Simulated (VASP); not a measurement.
# Cs (Im-3m) in VASP: a series of runs, part 2 of 2

VASP 6.6.1.

### 4 Single point, r2SCAN

The input, POSCAR:

```
Cs
1.0
   -3.1348857123      3.1348857123      3.1348857123
    3.1348857123     -3.1348857123      3.1348857123
    3.1348857123      3.1348857123     -3.1348857123
Cs
1
Direct
    0.0000000000      0.0000000000      0.0000000000
```

The input, INCAR.step1:

```
SYSTEM = Cs
ALGO = Normal
EDIFF = 1E-4
ENCUT = 520
GGA = PE
ISMEAR = 1
LASPH = .True.
LCHARG = .False.
LREAL = .False.
LWAVE = .True.
NBANDS = 10
NELM = 80
PREC = Accurate
SIGMA = 0.2
```

The input, INCAR.step2:

```
SYSTEM = Cs
ALGO = Normal
EDIFF = 1E-7
ENCUT = 520
ISIF = 2
ISMEAR = 1
ISTART = 1
LASPH = .True.
LCHARG = .True.
LELF = .True.
LMIXTAU = .True.
LREAL = .False.
LVHAR = .True.
LWAVE = .False.
METAGGA = R2SCAN
NBANDS = 10
NELM = 80
PREC = Accurate
SIGMA = 0.2
```

The input, KPOINTS:

```
k-points
0
Gamma
  7 7 7
  0 0 0
```

Potentials or basis: VASP PAW PBE potentials, release 64 (Cs_sv).

Launch:

```console
$ cat potpaw_PBE.64/Cs_sv/POTCAR > POTCAR
$ cp INCAR.step1 INCAR
$ mpirun -np 1 vasp_std > vasp.out
$ cp INCAR.step2 INCAR
$ mpirun -np 1 vasp_std > vasp.out
```

OUTCAR:

```text
SYSTEM = Cs
   EDIFF = 1E-7
   ENCUT = 520
   ISIF = 2
   ISMEAR = 1
   ISTART = 1
   LASPH = .True.
   LREAL = .False.
   METAGGA = R2SCAN
   NELM = 80
   PREC = Accurate

 ion  position               nearest neighbor table
   1  0.000  0.000  0.000-

  LATTYP: Found a body centered cubic cell.
 ALAT       =     6.2697714246

  Lattice vectors:

 A1 = (  -3.1348857123,   3.1348857123,   3.1348857123)
 A2 = (   3.1348857123,  -3.1348857123,   3.1348857123)
 A3 = (   3.1348857123,   3.1348857123,  -3.1348857123)

Analysis of symmetry for initial positions (statically):
=====================================================================
 Subroutine PRICEL returns:
 Original cell was already a primitive cell.

 Routine SETGRP: Setting up the symmetry group for a
 body centered cubic supercell.

 Subroutine GETGRP returns: Found 48 space group operations
 (whereof 48 operations were pure point group operations)
 out of a pool of 48 trial point group operations.

The static configuration has the point symmetry O_h .

Analysis of symmetry for dynamics (positions and initial velocities):
=====================================================================
 Subroutine PRICEL returns:
 Original cell was already a primitive cell.

 Routine SETGRP: Setting up the symmetry group for a
 body centered cubic supercell.

 Subroutine GETGRP returns: Found 48 space group operations
 (whereof 48 operations were pure point group operations)
 out of a pool of 48 trial point group operations.

The dynamic configuration has the point symmetry O_h .

 Subroutine INISYM returns: Found 48 space group operations
 (whereof 48 operations are pure point group operations),
 and found     1 'primitive' translations

----------------------------------------------------------------------------------------

                                     Primitive cell

[... 105 lines left out ...]
  Fermi-wavevector in a.u.,A,eV,Ry     =   0.684301  1.293142  6.371174  0.468268
  Thomas-Fermi vector in A             =   1.763915
   LORBIT       =      0    0 simple, 1 ext, 2 COOP (PROOUT), +10 PAW based schemes
   METAGGA = R2SCAN    functional components
   LHFCALC =     F    Hartree Fock is set to
   AEXX    =    0.0000 exact exchange contribution
   IVDW    =     0    specifies the selected vdW correction
   LEPSILON=     F    determine dielectric tensor
   LRPA    =     F    only Hartree local field effects (RPA)
 non-spin polarized calculation
 Methfessel and Paxton  Order N= 1 SIGMA  =   0.20
  energy-cutoff  :      520.00
  volume of cell :      123.23
 maximum number of plane-waves:      3337
   NGX = 21   NGY = 21   NGZ = 21

 number of electron       8.9999999 magnetization

 Free energy of the ion-electron system (eV)
  ---------------------------------------------------
  ext. energy  EPLUGINS =         0.00000000
  ---------------------------------------------------
  free energy    TOTEN  =       -25.02219014 eV

  energy without entropy =      -25.02160312  energy(sigma->0) =      -25.02199447

 E-fermi :   0.3807     XC(G=0):  -5.4573

 val. band max:        0.3422892168   @ k =  -0.2857   0.4286   0.1429
 cond. band min:       0.4549370252   @ k =  -0.4286   0.4286   0.1429
 fundamental gap:      0.1126478084
 Fermi energy:         0.3807264014

 k-point     1 :       0.0000    0.0000    0.0000
  band No.  band energies     occupation
      1     -24.4614      2.00000
      2     -10.8367      2.00000
      3     -10.8367      2.00000
      4     -10.8367      2.00000
      5      -1.3370      2.00000
      6       3.1439     -0.00000
      7       3.1440     -0.00000
      8       3.1440     -0.00000
      9       3.9730     -0.00000
     10       3.9730     -0.00000
[... 235 lines left out ...]
 k-point    20 :      -0.4286    0.4286    0.4286
  band No.  band energies     occupation
      1     -24.4525      2.00000
      2     -10.9138      2.00000
      3     -10.9099      2.00000
      4     -10.9099      2.00000
      5       1.0313     -0.00004
      6       1.1600     -0.00000
      7       3.2263     -0.00000
      8       3.2871     -0.00000
      9       3.2871     -0.00000
     10       4.8557      0.00000

------------------------ aborting loop because EDIFF is reached ----------------------------------------

  FORCE on cell =-STRESS in cart. coord.  units (eV):
  Direction    XX          YY          ZZ          XY          YZ          ZX
  --------------------------------------------------------------------------------------
  -------------------------------------------------------------------------------------
  Total       -0.0072740     -0.0072740     -0.0072740     -0.0000000     -0.0000000      0.0000000
  in kB       -0.0945718     -0.0945718     -0.0945718     -0.0000000     -0.0000000      0.0000000
  external PRESSURE =      -0.0945718 kB  Pullay stress =       0.0000000 kB

 VOLUME and BASIS-vectors are now :
 -----------------------------------------------------------------------------
  energy-cutoff  :      520.00
  volume of cell :      123.23
      direct lattice vectors                 reciprocal lattice vectors
    -3.134885712  3.134885712  3.134885712     0.000000000  0.159495448  0.159495448
     3.134885712 -3.134885712  3.134885712     0.159495448  0.000000000  0.159495448
     3.134885712  3.134885712 -3.134885712     0.159495448  0.159495448  0.000000000

 POSITION                                       TOTAL-FORCE (eV/Angst)
 -----------------------------------------------------------------------------------
      0.00000      0.00000      0.00000         0.000000      0.000000      0.000000
 -----------------------------------------------------------------------------------
    total drift:                                0.000000      0.000000     -0.000000

  FREE ENERGIE OF THE ION-ELECTRON SYSTEM (eV)
  ---------------------------------------------------
  free  energy   TOTEN  =       -25.0221901380 eV

  energy  without entropy=      -25.0216031236  energy(sigma->0) =      -25.02199447
```

OUTCAR.step1:

```text
SYSTEM = Cs
   EDIFF = 1E-4
   ENCUT = 520
   GGA = PE
   ISMEAR = 1
   LASPH = .True.
[... 470 lines left out ...]
 -----------------------------------------------------------------------------------
      0.00000      0.00000      0.00000         0.000000     -0.000000     -0.000000
 -----------------------------------------------------------------------------------
    total drift:                               -0.000000     -0.000000     -0.000000

  FREE ENERGIE OF THE ION-ELECTRON SYSTEM (eV)
  ---------------------------------------------------
  free  energy   TOTEN  =        -0.8512526419 eV

  energy  without entropy=       -0.8509547200  energy(sigma->0) =       -0.85115333
```

OSZICAR.step1:

```text
N       E                     dE             d eps       ncg     rms          rms(c)
DAV:   1     0.562663468761E+02    0.56266E+02   -0.29141E+03   400   0.626E+02
DAV:   2     0.452491134601E+01   -0.51741E+02   -0.50789E+02   550   0.104E+02
DAV:   3    -0.774562415322E+00   -0.52995E+01   -0.52954E+01   460   0.411E+01
DAV:   4    -0.848648603239E+00   -0.74086E-01   -0.74075E-01   494   0.581E+00
DAV:   5    -0.849059162857E+00   -0.41056E-03   -0.41055E-03   570   0.407E-01    0.131E-01
DAV:   6    -0.849926436609E+00   -0.86727E-03   -0.12897E-03   484   0.173E-01    0.926E-02
DAV:   7    -0.851171764354E+00   -0.12453E-02   -0.37641E-03   438   0.305E-01    0.350E-02
DAV:   8    -0.851252641863E+00   -0.80878E-04   -0.12594E-04   440   0.685E-02
   1 F= -.85125264E+00 E0= -.85115333E+00  d E =-.297922E-03
```

Wall time 89 s (1 thread of Intel Xeon 8481C, shared host); peak memory 0.26 GiB.

Results:

- Free energy: -25.0222 eV
- Pressure: 0.0 GPa
- Band gap on the k mesh: zero (an odd number of electrons rules out a gap without spin polarisation)

Levels at points of the mesh, in eV from the Fermi level:
```tsv
k point	band 3	band 4	band 5	band 6	band 7	band 8
(0.00, 0.00, 0.00)	-11.22	-11.22	-1.72	2.76	2.76	2.76
```

Caveat: the PAW data sets were made with another functional, which shifts forces and pressure a little; spin-orbit coupling is left out, which moves the levels of the heavy elements.

### 5 Single point, r2SCAN

POSCAR is that of step 4.

The input, INCAR.step1:

```
  PREC = Accurate
  ENCUT = 520
  ISMEAR = 1
  SIGMA = 0.1
  LREAL = F
  LASPH = T
  NELM = 80
  NBANDS = 10
  GGA = PE
  ALGO = Normal
  EDIFF = 1E-4
  LWAVE = T
  LCHARG = F
```

The input, INCAR.step2:

```
  PREC = Accurate
  ENCUT = 520
  EDIFF = 1E-7
  ISMEAR = 1
  SIGMA = 0.1
  LREAL = F
  LASPH = T
  NELM = 80
  ALGO = Normal
  ISIF = 2
  LWAVE = F
  LCHARG = F
  METAGGA = R2SCAN
  LMIXTAU = T
  NBANDS = 10
  ISTART = 1
```

The input, KPOINTS:

```
Automatic mesh
0
Gamma
  7 7 7
```

Potentials or basis: VASP PAW PBE potentials, release 64 (Cs_sv).

Launch:

```console
$ cat potpaw_PBE.64/Cs_sv/POTCAR > POTCAR
$ cp INCAR.step1 INCAR
$ mpirun -np 1 vasp_std > vasp.out
$ cp INCAR.step2 INCAR
$ mpirun -np 1 vasp_std > vasp.out
```

OUTCAR:

```text
PREC = Accurate
   ENCUT = 520
   EDIFF = 1E-7
   ISMEAR = 1
   LREAL = F
   LASPH = T
   NELM = 80
   ISIF = 2
   METAGGA = R2SCAN
   ISTART = 1

 ion  position               nearest neighbor table
   1  0.000  0.000  0.000-

  LATTYP: Found a body centered cubic cell.
 ALAT       =     6.2697714246

  Lattice vectors:

 A1 = (  -3.1348857123,   3.1348857123,   3.1348857123)
[... 432 lines left out ...]
      7       3.2264      0.00000
      8       3.2871      0.00000
      9       3.2871      0.00000
     10       4.8559      0.00000

------------------------ aborting loop because EDIFF is reached ----------------------------------------

  FORCE on cell =-STRESS in cart. coord.  units (eV):
  Direction    XX          YY          ZZ          XY          YZ          ZX
  --------------------------------------------------------------------------------------
  -------------------------------------------------------------------------------------
  Total       -0.0060316     -0.0060316     -0.0060316      0.0000000      0.0000000      0.0000000
  in kB       -0.0784184     -0.0784184     -0.0784184      0.0000000      0.0000000      0.0000000
  external PRESSURE =      -0.0784184 kB  Pullay stress =       0.0000000 kB

 VOLUME and BASIS-vectors are now :
 -----------------------------------------------------------------------------
  energy-cutoff  :      520.00
  volume of cell :      123.23
      direct lattice vectors                 reciprocal lattice vectors
    -3.134885712  3.134885712  3.134885712     0.000000000  0.159495448  0.159495448
     3.134885712 -3.134885712  3.134885712     0.159495448  0.000000000  0.159495448
     3.134885712  3.134885712 -3.134885712     0.159495448  0.159495448  0.000000000

 POSITION                                       TOTAL-FORCE (eV/Angst)
 -----------------------------------------------------------------------------------
      0.00000      0.00000      0.00000        -0.000000     -0.000000      0.000000
 -----------------------------------------------------------------------------------
    total drift:                               -0.000000      0.000000      0.000000

  FREE ENERGIE OF THE ION-ELECTRON SYSTEM (eV)
  ---------------------------------------------------
  free  energy   TOTEN  =       -25.0211351480 eV

  energy  without entropy=      -25.0204736567  energy(sigma->0) =      -25.02091465
```

OSZICAR.step1:

```text
N       E                     dE             d eps       ncg     rms          rms(c)
DAV:   1     0.562664062791E+02    0.56266E+02   -0.29141E+03   400   0.626E+02
DAV:   2     0.452618880939E+01   -0.51740E+02   -0.50756E+02   550   0.104E+02
DAV:   3    -0.773665756738E+00   -0.52999E+01   -0.52957E+01   460   0.411E+01
DAV:   4    -0.847719321774E+00   -0.74054E-01   -0.74043E-01   494   0.580E+00
DAV:   5    -0.848128104153E+00   -0.40878E-03   -0.40877E-03   570   0.407E-01    0.131E-01
DAV:   6    -0.849001748795E+00   -0.87364E-03   -0.12885E-03   484   0.173E-01    0.926E-02
DAV:   7    -0.850250601712E+00   -0.12489E-02   -0.37629E-03   438   0.305E-01    0.349E-02
DAV:   8    -0.850330912508E+00   -0.80311E-04   -0.12535E-04   440   0.684E-02
   1 F= -.85033091E+00 E0= -.84989674E+00  d E =-.130252E-02
```

Wall time 52 s (1 thread of Intel Xeon 8481C, shared host); peak memory 0.26 GiB.

What came out:

```yaml
Free_energy: -25.0211 eV
Pressure: 0.0 GPa
Band_gap_on_the_k_mesh: zero (an odd number of electrons rules out a gap without spin polarisation)
```

Caveat: the PAW data sets were made with another functional, which shifts forces and pressure a little; spin-orbit coupling is left out, which moves the levels of the heavy elements.

### 6 Single point, r2SCAN

POSCAR is that of step 5.

The input, INCAR.step1:

```
SYSTEM = Cs
PREC = Accurate ; ENCUT = 520
ISMEAR = 1 ; SIGMA = 0.03
LREAL = .FALSE. ; LASPH = .TRUE.
NELM = 100 ; NBANDS = 10
GGA = PE ; ALGO = Normal
EDIFF = 1E-4 ; LWAVE = .TRUE.
LCHARG = .FALSE.
```

The input, INCAR.step2:

```
SYSTEM = Cs
PREC = Accurate ; ENCUT = 520
EDIFF = 1E-7 ; ISMEAR = 1
SIGMA = 0.03 ; LREAL = .FALSE.
LASPH = .TRUE. ; NELM = 100
ALGO = Normal ; ISIF = 2
LWAVE = .FALSE. ; LCHARG = .TRUE.
METAGGA = R2SCAN ; LMIXTAU = .TRUE.
LELF = .TRUE. ; LVHAR = .TRUE.
NBANDS = 10 ; ISTART = 1
```

The input, KPOINTS:

```
Automatic mesh
0
G
  7 7 7
  0 0 0
```

Potentials or basis: VASP PAW PBE potentials, release 64 (Cs_sv).

Launch:

```console
$ cat potpaw_PBE.64/Cs_sv/POTCAR > POTCAR
$ cp INCAR.step1 INCAR
$ mpirun -np 1 vasp_std > vasp.out
$ cp INCAR.step2 INCAR
$ mpirun -np 1 vasp_std > vasp.out
```

OUTCAR:

```text
SYSTEM = Cs
   PREC = Accurate
   ENCUT = 520
   EDIFF = 1E-7
   ISMEAR = 1
   LREAL = .FALSE.
   LASPH = .TRUE.
   NELM = 100
   ISIF = 2
   METAGGA = R2SCAN
   ISTART = 1

 ion  position               nearest neighbor table
   1  0.000  0.000  0.000-

  LATTYP: Found a body centered cubic cell.
 ALAT       =     6.2697714246

  Lattice vectors:

 A1 = (  -3.1348857123,   3.1348857123,   3.1348857123)
 A2 = (   3.1348857123,  -3.1348857123,   3.1348857123)
[... 433 lines left out ...]
      9       3.2871      0.00000
     10       4.8559      0.00000

------------------------ aborting loop because EDIFF is reached ----------------------------------------

  FORCE on cell =-STRESS in cart. coord.  units (eV):
  Direction    XX          YY          ZZ          XY          YZ          ZX
  --------------------------------------------------------------------------------------
  -------------------------------------------------------------------------------------
  Total       -0.0060190     -0.0060190     -0.0060190     -0.0000000     -0.0000000      0.0000000
  in kB       -0.0782550     -0.0782550     -0.0782550     -0.0000000     -0.0000000      0.0000000
  external PRESSURE =      -0.0782550 kB  Pullay stress =       0.0000000 kB

 VOLUME and BASIS-vectors are now :
 -----------------------------------------------------------------------------
  energy-cutoff  :      520.00
  volume of cell :      123.23
      direct lattice vectors                 reciprocal lattice vectors
    -3.134885712  3.134885712  3.134885712     0.000000000  0.159495448  0.159495448
     3.134885712 -3.134885712  3.134885712     0.159495448  0.000000000  0.159495448
     3.134885712  3.134885712 -3.134885712     0.159495448  0.159495448  0.000000000

 POSITION                                       TOTAL-FORCE (eV/Angst)
 -----------------------------------------------------------------------------------
      0.00000      0.00000      0.00000         0.000000      0.000000      0.000000
 -----------------------------------------------------------------------------------
    total drift:                                0.000000     -0.000000     -0.000000

  FREE ENERGIE OF THE ION-ELECTRON SYSTEM (eV)
  ---------------------------------------------------
  free  energy   TOTEN  =       -25.0207949524 eV

  energy  without entropy=      -25.0203951853  energy(sigma->0) =      -25.02066170
```

OUTCAR.step1:

```text
SYSTEM = Cs
   PREC = Accurate
   ENCUT = 520
   ISMEAR = 1
   LREAL = .FALSE.
   LASPH = .TRUE.
   NELM = 100
[... 469 lines left out ...]
 -----------------------------------------------------------------------------------
      0.00000      0.00000      0.00000        -0.000000     -0.000000      0.000000
 -----------------------------------------------------------------------------------
    total drift:                               -0.000000      0.000000      0.000000

  FREE ENERGIE OF THE ION-ELECTRON SYSTEM (eV)
  ---------------------------------------------------
  free  energy   TOTEN  =        -0.8497723474 eV

  energy  without entropy=       -0.8493896525  energy(sigma->0) =       -0.84964478
```

Run time: 55 s. Hardware: 1 thread of Intel Xeon 8481C, shared host; peak memory 0.27 GiB.

Results:

- Free energy: -25.0208 eV
- Pressure: 0.0 GPa
- Band gap on the k mesh: zero (an odd number of electrons rules out a gap without spin polarisation)

Levels at points of the mesh, in eV from the Fermi level:
| k point | band 1 | band 2 | band 3 | band 4 | band 5 | band 6 | band 7 | band 8 | band 9 | band 10 |
| --- | --- | --- | --- | --- | --- | --- | --- | --- | --- | --- |
| (0.00, 0.00, 0.00) | -24.81 | -11.19 | -11.19 | -11.19 | -1.69 | 2.79 | 2.79 | 2.79 | 3.62 | 3.62 |

Caveat: the PAW data sets were made with another functional, which shifts forces and pressure a little; spin-orbit coupling is left out, which moves the levels of the heavy elements.

### 7 The runs side by side

| smearing | gap on the mesh (eV) | pressure (GPa) |
| --- | --- | --- |
| methfessel-paxton 0.2 eV | none | 0.0 |
| methfessel-paxton 0.6 eV | none | 0.0 |
| methfessel-paxton 0.1 eV | none | 0.0 |
| methfessel-paxton 0.03 eV | none | 0.0 |

Alike in all rows: task single point; level r2SCAN; potentials or basis VASP PAW PBE potentials, release 64 (Cs_sv); no spin polarisation; cell as given; k mesh 7 × 7 × 7; cutoff (eV) 520.

Caveats: the PAW data sets were made with another functional, which shifts forces and pressure a little; spin-orbit coupling is left out, which moves the levels of the heavy elements; so wide a smearing shifts energies and pressures (at least some runs).

Total energies depend on the potentials used, so only differences within one code and one set of settings carry meaning.

The gap in the log of VASP goes by the Fermi energy; the results here count the filled bands.